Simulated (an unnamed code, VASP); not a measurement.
This is a calculation of HfO2 for VASP 6.6.1.

The input INCAR:

```
PREC = Accurate ; ENCUT = 520
EDIFF = 1E-7 ; ISMEAR = -1
SIGMA = 0.05 ; LREAL = False
LASPH = True ; NELM = 60
ALGO = Normal ; ISIF = 2
LWAVE = False ; LCHARG = False
GGA = PS ; IVDW = 12
NBANDS = 56
```

File KPOINTS:

```
Automatic mesh
0
Gamma
  5 5 5
```

POSCAR

```
HfO2
1.0
    5.2183784252      0.0000000000      0.0000000000
    0.0000000000      5.2874062132      0.0000000000
   -0.8755038659      0.0000000000      5.3161257910
Hf O
4 8
Direct
    0.2755000000      0.4603000000      0.7080000000
    0.7245000000      0.9603000000      0.7920000000
    0.7245000000      0.5397000000      0.2920000000
    0.2755000000      0.0397000000      0.2080000000
    0.0742000000      0.1684000000      0.8467000000
    0.9258000000      0.6684000000      0.6533000000
    0.9258000000      0.8316000000      0.1533000000
    0.0742000000      0.3316000000      0.3467000000
    0.4487000000      0.7419000000      0.9801000000
    0.5513000000      0.2419000000      0.5199000000
    0.5513000000      0.2581000000      0.0199000000
    0.4487000000      0.7581000000      0.4801000000
```

Potentials or basis: VASP PAW PBE potentials, release 64 (Hf_pv, O).

Run with:

```bash
$ cat potpaw_PBE.64/Hf_pv/POTCAR potpaw_PBE.64/O/POTCAR > POTCAR
$ mpirun -np 1 vasp_std > vasp.out
```

Problem. Set up the same calculation for the unnamed code. Potentials there: unnamed-code PAW.

Solution. As run (the cutoff follows the program's own potentials):

Contents of input.yaml:

```yaml
crystal:
  lattice:
    - [5.2183784252, 0.0, 0.0]
    - [0.0, 5.2874062132, 0.0]
    - [-0.8755038659, 0.0, 5.316125791]
  atoms:
    - { symbol: Hf, position: [0.2755, 0.4603, 0.708] }
    - { symbol: Hf, position: [0.7245, 0.9603, 0.792] }
    - { symbol: Hf, position: [0.7245, 0.5397, 0.292] }
    - { symbol: Hf, position: [0.2755, 0.0397, 0.208] }
    - { symbol: O, position: [0.0742, 0.1684, 0.8467] }
    - { symbol: O, position: [0.9258, 0.6684, 0.6533] }
    - { symbol: O, position: [0.9258, 0.8316, 0.1533] }
    - { symbol: O, position: [0.0742, 0.3316, 0.3467] }
    - { symbol: O, position: [0.4487, 0.7419, 0.9801] }
    - { symbol: O, position: [0.5513, 0.2419, 0.5199] }
    - { symbol: O, position: [0.5513, 0.2581, 0.0199] }
    - { symbol: O, position: [0.4487, 0.7581, 0.4801] }
hamiltonian:
  xc: pbesol
  pseudopotentials: { kind: paw }
  dispersion: d3bj
kpoints:
  mp_grid: { grid: [5, 5, 5] }
scf:
  occupations: { method: fermi_dirac, width: 0.05 }
output:
  forces: true
  stress: true
  eigenvalues: true
```

Potentials or basis: unnamed-code PAW.

Launch:

```bash
$ dft run input.yaml --threads 2 --pin off --max-ram 5120MiB --backend cpu --events-out ev --progress --plain --runs-dir out
```

Both were run:

|  | VASP | unnamed code | unnamed code less VASP |
| --- | --- | --- | --- |
| gap on the k mesh at the Fermi level (eV) | 3.86 | 3.90 | +0.041 |
| least direct gap on the mesh (eV) | 3.94 | 3.98 | +0.038 |
| pressure (GPa) | -19.5 | -16.8 | +2.67 |
| traceless stress, the component that is largest in VASP (GPa) | -0.97 | -0.80 | +0.172 |
| rms of the force components (eV/Å) | 0.167 | 0.152 | -0.0157 |

VASP's potentials were made for PBE, not for PBEsol. Atom by atom the forces differ by 0.029 eV/Å (rms over components). VASP's potentials hold 88 valence electrons a cell and the unnamed code's 152, so a difference there can come from the potentials and not from the codes.

Spin-orbit coupling is off throughout. Noted on the unnamed code's run: odd divisions of the mesh miss points on the zone boundary, where band edges often lie, so the gap on the mesh can be too wide.

How long it took:

- unnamed code: 11 s of wall time on 2 threads of an Intel Xeon at 2.6 GHz (Ice Lake), started by `dft run input.yaml --threads 2 --pin off --max-ram 5120MiB --backend cpu --events-out ev --progress --plain --runs-dir out`.

Each time is that of a single run on a host shared with other jobs, which can slow it. A run may also have computed things that aren't shown. The unnamed code was a development build. These times show the scale of the cost.
